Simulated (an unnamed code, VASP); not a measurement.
**One calculation of Al6Cl, two programs**

```
Al Cl
1.0
     5.71352    0.00000    0.00000
     0.00000    5.71352    0.00000
     0.00000    0.00000   22.17470
Al Cl
12 2
Direct
  0.25000 0.25000 0.18039
  0.25000 0.75000 0.18039
  0.75000 0.25000 0.18039
  0.75000 0.75000 0.18039
  0.00000 0.00000 0.27441
  0.00000 0.50000 0.27441
  0.50000 0.00000 0.27441
  0.50000 0.50000 0.27441
  0.25000 0.25000 0.36865
  0.25000 0.75000 0.36865
  0.75000 0.25000 0.36865
  0.75000 0.75000 0.36865
  0.00000 0.83373 0.43359
  0.00000 0.16627 0.43359
```

Alike in both runs: task single point; functional PBE; k mesh 5 × 5 × 1; occupations gaussian, width 0.1 eV; no spin polarisation.

|  | VASP | unnamed code |
| --- | --- | --- |
| version | VASP 6.6.1 | unnamed code |
| potentials or method | VASP PAW PBE potentials, release 64 (Al, Cl) | scalar-relativistic, plane waves, PAW |
| plane-wave cutoff (eV) | 520 | 420 |
| valence electrons in the cell | 50 | 50 |

```tsv
	VASP	unnamed code	unnamed code less VASP
gap on the k mesh at the Fermi level (eV)	none	none	-
rms of the force components (eV/Å)	3.294	3.307	+0.0129
work function, face that differs most (eV)	3.35	3.36	+0.017
```

Atom by atom the forces differ by 0.013 eV/Å (rms over components). A gap of «none» marks a metal or a gap that the smearing closes.

Run times:

- unnamed code: 33 s of wall time on 1 thread of an Arm Neoverse V1, started by `dft run input.yaml --threads 1 --pin off --max-ram 3072MiB --backend cpu --events-out ev --progress --plain --runs-dir out`.

Each run was timed once on a shared host, so it is rough. A run may also have computed things that aren't shown. The unnamed code was a development build.
